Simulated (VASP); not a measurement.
Set up this calculation in VASP 6.6.1, as the native input.

```
Task                   : single point
Functional             : PBE
Potentials or basis    : VASP PAW PBE potentials, release 64 (B, P)
Cutoff                 : 500 eV
k mesh                 : 3 × 3 × 4
Occupations            : gaussian, width 0.2 eV
Spin                   : no spin polarisation
Dipole correction      : no
Further INCAR settings : ALGO = Normal; EDIFF = 1e-06; NBANDS = 32
```

The structure of B2P3 lies in POSCAR:

```
B2P3
1.0
    6.1045917193      0.0000000000      0.0000000000
    0.0000000000      6.1045917193      0.0000000000
    0.0000000000      0.0000000000      3.2931420256
B P
4 6
Direct
    0.3072298582      0.8072298582      0.2471094053
    0.8072298582      0.6927701418      0.7528905947
    0.1927701418      0.3072298582      0.7528905947
    0.6927701418      0.1927701418      0.2471094053
    0.5000000000      0.5000000000      0.0000000000
    0.0000000000      0.0000000000      0.0000000000
    0.1767209588      0.6767209588      0.7394815194
    0.6767209588      0.8232790412      0.2605184806
    0.3232790412      0.1767209588      0.2605184806
    0.8232790412      0.3232790412      0.7394815194
```

The cell was built from a structure type or drawn by symmetry, and may not be a known phase.

These files were run (other wordings do the same):

INCAR

```
  ALGO = Normal
  EDIFF = 1E-6
  ENCUT = 500
  GGA = PE
  GGA_COMPAT = False
  ISIF = 2
  ISMEAR = 0
  LASPH = True
  LCHARG = True
  LELF = True
  LREAL = False
  LVHAR = True
  LWAVE = False
  NBANDS = 32
  NELM = 120
  PREC = Accurate
  SIGMA = 0.2
```

KPOINTS

```
k-points
0
Gamma
  3 3 4
```

Potentials or basis: VASP PAW PBE potentials, release 64 (B, P).

The run is started by

```console
$ cat potpaw_PBE.64/B/POTCAR potpaw_PBE.64/P/POTCAR > POTCAR
$ mpirun -np 1 vasp_std > vasp.out
```

Results of the run:

- Pressure: -0.3 GPa
- Largest force: 0.048 eV/Å
- Band gap on the k mesh: zero (bands 21 and 22 overlap by 1.83 eV)

Caveat: the k points lie up to 0.48 Å⁻¹ apart, too coarse for converged energies and pressures of a metal.

Wall time 58 s on 1 thread of Intel Xeon 8259CL, with other jobs on the host, peak memory 0.23 GiB.
